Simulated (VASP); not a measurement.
Wanted: the native input for a VASP 6.6.1 run.

| Quantity | Value |
| --- | --- |
| Task | relaxation of cell and atoms |
| Functional | LDA |
| Potentials or basis | VASP PAW LDA potentials, release 64 (Ta_pv) |
| Cutoff | 500 eV |
| k mesh | 18 × 18 × 18 |
| Occupations | gaussian, width 0.1 eV |
| Spin | no spin polarisation |
| Dipole correction | no |
| Further INCAR settings | ALGO = Normal; EDIFF = 1e-07; IBRION = 2; EDIFFG = -0.002; NSW = 100; ISIF = 3 |

The structure of Ta lies in POSCAR:

```
Ta
1.0
    0.0000000000      2.0800838231      2.0800838231
    2.0800838231      0.0000000000      2.0800838231
    2.0800838231      2.0800838231      0.0000000000
Ta
1
Direct
    0.0000000000      0.0000000000      0.0000000000
```

This isn't the form of Ta at room conditions, which is bcc.

The input as run:

INCAR

```
SYSTEM = Ta
ALGO = Normal
EDIFF = 1E-7
EDIFFG = -0.002
ENCUT = 500
GGA = CA
GGA_COMPAT = .False.
IBRION = 2
ISIF = 3
ISMEAR = 0
LASPH = .True.
LCHARG = .False.
LREAL = .False.
LWAVE = .False.
NELM = 120
NELMIN = 4
NSW = 100
PREC = Accurate
SIGMA = 0.1
```

KPOINTS

```
k-points
0
Gamma
  18 18 18
  0 0 0
```

Potentials or basis: VASP PAW LDA potentials, release 64 (Ta_pv).

The run is started by

```bash
$ cat potpaw_LDA.64/Ta_pv/POTCAR > POTCAR
$ mpirun -np 1 vasp_std > vasp.out
```

Results of the run:

| Item | Value |
| --- | --- |
| Relaxed volume | 17.80 Å³/atom |
| Relaxed cell | a = 2.931 Å, b = 2.931 Å, c = 2.931 Å, α = 60.00°, β = 60.00°, γ = 60.00° |
| Space group after relaxing (to 0.1 Å) | Fm-3m (No. 225) |
| Energy gained by relaxing | 1.4 meV/atom |
| Ionic steps | 6 |
| Pressure after relaxing | 0.0 GPa |
| Band gap on the k mesh | zero (an odd number of electrons rules out a gap without spin polarisation) |

Caveat: spin-orbit coupling is left out, which moves the levels of the heavy elements.

It took 62 s on 1 thread of Intel Xeon 8481C (shared host), peak memory 0.16 GiB.
